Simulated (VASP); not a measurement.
Wanted: the native input for a VASP 6.6.1 run.

| Item | Value |
| --- | --- |
| Task | relaxation of cell and atoms |
| Functional | LDA |
| Potentials or basis | VASP PAW LDA potentials, release 64 (Ni) |
| Cutoff | 600 eV |
| k mesh | 13 × 13 × 7 |
| Occupations | fermi-dirac, width 0.1 eV |
| Spin | collinear spin, ferromagnetic start |
| Starting moments | [1.5, 1.5] μB |
| Dipole correction | no |
| Further INCAR settings | ALGO = Normal; EDIFF = 1e-06; IBRION = 2; EDIFFG = -0.01; NSW = 80; ISIF = 3 |

The structure of Ni lies in POSCAR:

```
Ni
1.0
    2.4480200000      0.0000000000      0.0000000000
   -1.2240100000      2.1200500000      0.0000000000
    0.0000000000      0.0000000000      4.0728100000
Ni
2
Direct
    0.3333333333      0.6666666667      0.2500000000
    0.6666666667      0.3333333333      0.7500000000
```

This isn't the form of Ni at room conditions, which is fcc.

The input as run:

INCAR

```
PREC     = Accurate       # precision mode
ENCUT    = 600            # plane-wave cutoff, eV
EDIFF    = 1E-6           # SCF threshold, eV
ISMEAR   = -1             # smearing method
SIGMA    = 0.1            # smearing width, eV
LREAL    = F              # projectors in reciprocal space
LASPH    = T              # aspherical terms in the spheres
NELM     = 150            # most SCF steps
ALGO     = Normal         # electronic algorithm
ISIF     = 3              # what is computed and relaxed
LWAVE    = F              # write WAVECAR
LCHARG   = F              # write CHGCAR
ISPIN    = 2              # spin polarisation
MAGMOM   = 1.5 1.5        # initial moments
LORBIT   = 11             # projections on sites
LMAXMIX  = 4              # l up to which the mixer works
GGA      = CA             # functional
IBRION   = 2              # ionic algorithm
NSW      = 80             # ionic steps
EDIFFG   = -0.01          # ionic threshold
```

KPOINTS

```
regular mesh
0
Gamma
  13 13 7
```

Potentials or basis: VASP PAW LDA potentials, release 64 (Ni).

The run is started by

```sh
$ cat potpaw_LDA.64/Ni/POTCAR > POTCAR
$ mpirun -np 1 vasp_std > vasp.out
```

Results of the run:

```
Relaxed volume                                        : 10.07 Å³/atom
Relaxed cell                                          : a = 2.421 Å, b = 2.421 Å, c = 3.968 Å, α = 90.00°, β = 90.00°, γ = 120.00°
Space group after relaxing (to 0.1 Å)                 : P6_3/mmc (No. 194)
Energy gained by relaxing                             : 18.7 meV/atom
Ionic steps                                           : 12
Pressure after relaxing                               : 0.0 GPa
Net moment                                            : 1.14 μB per cell
Site moments                                          : Ni +0.57 μB
Valence electrons inside the program's atomic spheres : Ni 9.47
```

Run time: 4.8 min on 1 thread of Intel Xeon 8481C (shared host), peak memory 0.18 GiB.
